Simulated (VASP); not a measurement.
# Al16CuN16 (a cell with a defect): single point with PBE

The system is Al16CuN16 (a cell with a defect).

```xyz
33
Lattice="6.2604 0.0000 0.0000 -3.1302 5.4217 0.0000 0.0000 0.0000 10.0361" Properties=species:S:1:pos:R:3 pbc="T T T"
Al    1.6286    0.9351    2.3857
Al    0.0041    1.8962    5.0869
Al    1.5716    0.9016    7.5260
Al    0.0024    1.8057   10.0011
Al    0.0024    3.6114    2.4763
Al   -1.4928    4.4750    5.0912
Al    0.0057    3.6105    7.5671
Al   -1.5635    4.5157   10.0000
Al    4.6475    0.9293    2.3897
Al    3.1386    1.8016    5.0390
Al    4.7024    0.8984    7.5262
Al    3.1332    1.8043    9.9384
Al    3.1332    3.5421    2.3869
Al    1.4896    4.4687    5.0859
Al    3.1350    3.6085    7.5260
Al    1.5664    4.5147   10.0012
N     1.5971    0.9533    4.3981
N     0.0182    1.8049    1.8757
N     1.5508    0.9045    9.4141
N     0.0164    1.8073    6.9403
N    -0.0158    3.6221    4.3884
N    -1.5444    4.5045    1.8698
N    -0.0090    3.6181    9.4348
N    -1.5420    4.5044    6.9424
N     4.6499    0.9282    4.3979
N     3.1486    1.7955    1.7991
N     4.6934    0.9032    9.4153
N     3.1491    1.7952    6.9258
N     3.1014    3.5599    4.3969
N     1.5745    4.5007    1.8755
N     3.1208    3.6242    9.4138
N     1.5733    4.5016    6.9398
Cu    0.0155   -0.0075    3.7730
```

```yaml
Program: VASP 6.6.1
Task: single point
Functional: PBE
Potentials_or_basis: VASP PAW PBE potentials, release 64 (Al, N, Cu)
Cutoff: 520 eV
k_mesh: 1 × 1 × 1
Occupations: fermi-dirac, width 0.01 eV
Spin: no spin polarisation
Dipole_correction: no
Charge: 1
Further_INCAR_settings: LREAL = Auto; ALGO = Normal; EDIFF = 1e-06; NBANDS = 92; NELECT = 138.0
```

```yaml
Largest_force: 0.759 eV/Å
```

Forces on the atoms (eV/Å):
```
Al   0.073 -0.079 -0.486
Al  -0.088  0.103 -0.475
Al   0.090 -0.081 -0.437
Al  -0.123  0.023 -0.352
Al   0.140 -0.085 -0.392
Al  -0.046  0.030 -0.439
Al   0.112 -0.065 -0.501
Al  -0.155  0.086 -0.385
Al   0.174 -0.099 -0.485
Al  -0.170  0.088 -0.734
Al   0.132 -0.081 -0.429
Al  -0.124  0.068 -0.338
Al   0.103 -0.026 -0.489
Al  -0.138  0.020 -0.472
Al   0.112 -0.041 -0.439
Al  -0.085  0.087 -0.354
N    0.245 -0.198  0.562
N   -0.215  0.042  0.281
N    0.230 -0.086  0.417
N   -0.176  0.112  0.508
N    0.153 -0.083  0.529
N   -0.252  0.150  0.366
N    0.183 -0.101  0.570
N   -0.184  0.099  0.504
N    0.184 -0.102  0.488
N   -0.200  0.115  0.204
N    0.176 -0.099  0.400
N   -0.182  0.110  0.382
N    0.301 -0.082  0.559
N   -0.145  0.169  0.283
N    0.195 -0.148  0.419
N   -0.194  0.105  0.506
Cu  -0.124  0.046  0.229
```

Levels at points of the mesh, in eV from the Fermi level:
```
           k point  band 67  band 68  band 69  band 70  band 71  band 72
(0.00, 0.00, 0.00)    -0.75    -0.32    -0.29     2.89     3.46     4.07
```

Run time: 99 s on 1 thread of Intel Xeon 8481C, on a shared host, peak memory 0.42 GiB.

Caveat: the k points lie up to 1.16 Å⁻¹ apart, too coarse for converged energies, forces and pressures; the cell carries a net charge on a neutralising background, which shifts energy and pressure; the cell is charged against a uniform background, so pressure and absolute levels hang on convention.
